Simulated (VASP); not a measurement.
Runs of VASP 6.6.1 on Mg. The structure is that of space group P6_3/mmc (No. 194), or close to it. The cells are those of the table. 

| task | level | cell | k mesh | cutoff (eV) | gap on the mesh (eV) | pressure (GPa) |
| --- | --- | --- | --- | --- | --- | --- |
| electric field gradients | PBEsol | a = 3.209, b = 3.209, c = 5.210 Å, angles 90.0, 90.0, 120.0°, 2 atoms | 6 × 6 × 3 | 520 | none | -1.1 |
| single point | PBEsol | a = 3.188, b = 3.188, c = 5.175 Å, angles 90.0, 90.0, 120.0°, 2 atoms | 12 × 12 × 7 | 600 | none | -0.5 |
| electric field gradients | r2SCAN | a = 3.209, b = 3.209, c = 5.210 Å, angles 90.0, 90.0, 120.0°, 2 atoms | 12 × 12 × 7 | 580 | none | -1.4 |
| electric field gradients | PBEsol | a = 3.209, b = 3.209, c = 5.210 Å, angles 90.0, 90.0, 120.0°, 2 atoms | 19 × 19 × 11 | 520 | none | -1.1 |
| single point | PBEsol | a = 3.190, b = 3.190, c = 5.100 Å, angles 90.0, 90.0, 120.0°, 2 atoms | 12 × 12 × 7 | 600 | none | (a) |

Alike in all rows: potentials or basis VASP PAW PBE potentials, release 64 (Mg); no spin polarisation; smearing fermi-dirac 0.05 eV.

Task: Fill in the values left out.

Result: (a) 0.0.

Caveats: some runs use coarse meshes; the PAW data sets were made with another functional, which shifts forces and pressure a little.

A gap of «none» marks levels without a gap at the run's occupations.

Time and hardware: 5 timed runs behind this (inputs of 2 atoms) took 3.2 to 80 s of wall time each (median 26 s), on one MPI rank of Intel Xeon (Emerald Rapids) or Intel Xeon 8481C. Launch command: `mpirun -np 1 vasp_std > vasp.out`. The hosts were shared, so the times are rough.
